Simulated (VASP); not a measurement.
## HoHgF4: single point with PBE

Crystal: HoHgF4.

```
Ho Hg F
1.0
     4.13132    0.00000    0.00000
    -2.06566    3.57782    0.00000
     0.00000    0.00000    9.38807
Ho Hg F
1 1 4
Cartesian
  0.0000 0.0000 4.6940
  0.0000 0.0000 0.0000
  0.0000 0.0000 6.6960
  0.0000 0.0000 2.6921
  0.0000 2.3852 0.0000
  2.0657 1.1926 0.0000
```

The cell was built from a structure type or drawn by symmetry, and may not be a known phase.

* Program: VASP 6.6.1
* Task: single point
* Functional: PBE
* Potentials or basis: VASP PAW PBE potentials, release 64 (Ho_3, Hg, F), 4f in core
* Cutoff: 600 eV
* k mesh: 12 × 12 × 4
* Occupations: gaussian, width 0.1 eV
* Spin: no spin polarisation
* Dipole correction: no
* Mended: yes
* Further INCAR settings: ALGO = Normal; EDIFF = 1e-06; NBANDS = 34

The pressure is 0.5 GPa, the largest force is 0.346 eV/Å and the band gap on the k mesh is zero (an odd number of electrons rules out a gap without spin polarisation).

Forces in eV/Å, atoms in the order of the input:
```
Ho   0.000  0.000  0.000
Hg   0.000  0.000  0.000
F    0.000  0.000  0.346
F    0.000  0.000 -0.346
F    0.000  0.000  0.000
F    0.000  0.000  0.000
```

Stress tensor (GPa, compression positive):
```
0.07 0.00 0.00
0.00 0.07 0.00
0.00 0.00 1.44
```

Levels at points of the mesh, in eV from the Fermi level:
| k point | band 22 | band 23 | band 24 | band 25 | band 26 | band 27 | band 28 | band 29 |
| --- | --- | --- | --- | --- | --- | --- | --- | --- |
| (0.00, 0.00, 0.00) | -1.50 | -1.10 | -0.74 | -0.74 | 1.19 | 2.11 | 2.11 | 4.44 |
| (0.50, 0.00, 0.00) | -1.53 | -1.39 | 0.00 | 0.08 | 2.25 | 3.68 | 3.90 | 4.16 |
| (0.00, 0.00, 0.50) | -1.50 | -1.10 | -0.74 | -0.74 | 1.31 | 2.11 | 2.11 | 4.67 |
| (0.50, 0.00, 0.50) | -1.54 | -1.39 | 0.00 | 0.08 | 2.25 | 3.67 | 3.98 | 4.16 |

It took 3.8 min on 1 thread of Intel(R) Xeon(R) 6975P-C (Granite Rapids) (shared host), peak memory 0.52 GiB.

Caveat: spin-orbit coupling is left out, which moves the levels of the heavy elements; the 4f electrons are frozen in the core, so they carry no moment and show no levels; an odd number of electrons without spin polarisation forces a metal; a magnetic or distorted state may lie lower; the run has no spin polarisation. With open d or f shells a metallic result of PBE can be an artefact of self-interaction; +U or a hybrid may open a gap.
